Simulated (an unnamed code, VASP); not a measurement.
**One calculation of Cu16O7, two programs**

```xyz
23
Lattice="-4.2600 4.2600 4.2600 4.2600 -4.2600 4.2600 4.2600 4.2600 -4.2600" Properties=species:S:1:pos:R:3 pbc="T T T"
Cu    0.8760    0.8760    0.8861
Cu    1.1019    1.1019    5.3237
Cu    1.1018    5.3188    1.1069
Cu    5.3188    1.1018    1.1069
Cu    1.0602    3.1586    3.1638
Cu    1.1014    3.2006   -1.0972
Cu    1.1019   -1.1014    3.2030
Cu   -3.3829    3.3832    3.3907
Cu    3.1594    3.1594    1.0643
Cu    3.3830    3.3830   -3.3769
Cu    3.1990   -1.1016    1.1068
Cu   -1.1016    3.1990    1.1068
Cu    3.1586    1.0602    3.1638
Cu    3.2006    1.1014   -1.0972
Cu    3.3832   -3.3829    3.3907
Cu   -1.1014    1.1019    3.2030
O     0.0005    0.0005    4.2630
O    -0.0003    4.2594    0.0052
O     4.2594   -0.0003    0.0052
O     2.0172    2.0172    2.0210
O     2.2439    2.2439   -2.2389
O     2.2451   -2.2458    2.2496
O    -2.2458    2.2451    2.2496
```

Alike in both runs: functional PBE; k mesh 3 × 3 × 3; occupations fermi-dirac, width 0.01 eV; collinear spin.

The unnamed code relaxed the structure, and its values are those at the end. VASP's run is a single point on that final structure, the one shown.

|  | VASP | unnamed code |
| --- | --- | --- |
| version | VASP 6.6.1 | unnamed code |
| potentials or method | VASP PAW PBE potentials, release 64 (Cu, O) | plane-wave PAW, scalar-relativistic |
| plane-wave cutoff (eV) | 520 | 420 |
| valence electrons in the cell | 218 | 346 |

```tsv
	VASP	unnamed code	unnamed code less VASP
gap on the k mesh at the Fermi level (eV)	1.01	1.00	-0.009
pressure (GPa)	-3.2	-3.9	-0.70
rms of the force components (eV/Å)	0.014	0.003	-0.0110
net moment per atom (μB)	0.00	0.00	0.000
```

The functional is the same, so the differences come from potentials, cutoffs and numerics. VASP's potentials hold 218 valence electrons a cell and the unnamed code's 346, so a difference there can come from the potentials and not from the codes. The unnamed code's warnings: seeded moment not kept, stress scf threshold loose.

Cost of the runs:

- unnamed code: 239 s of wall time on 4 threads of an Arm Neoverse V2, started by `dft run input.yaml --threads 4 --pin off --max-ram 8192MiB --backend cpu --events-out ev --progress --plain --runs-dir out`.

Each time is that of a single run on a shared host, so it is rough. The unnamed code's time covers its whole relaxation, of 5 steps. The unnamed code was a development build.
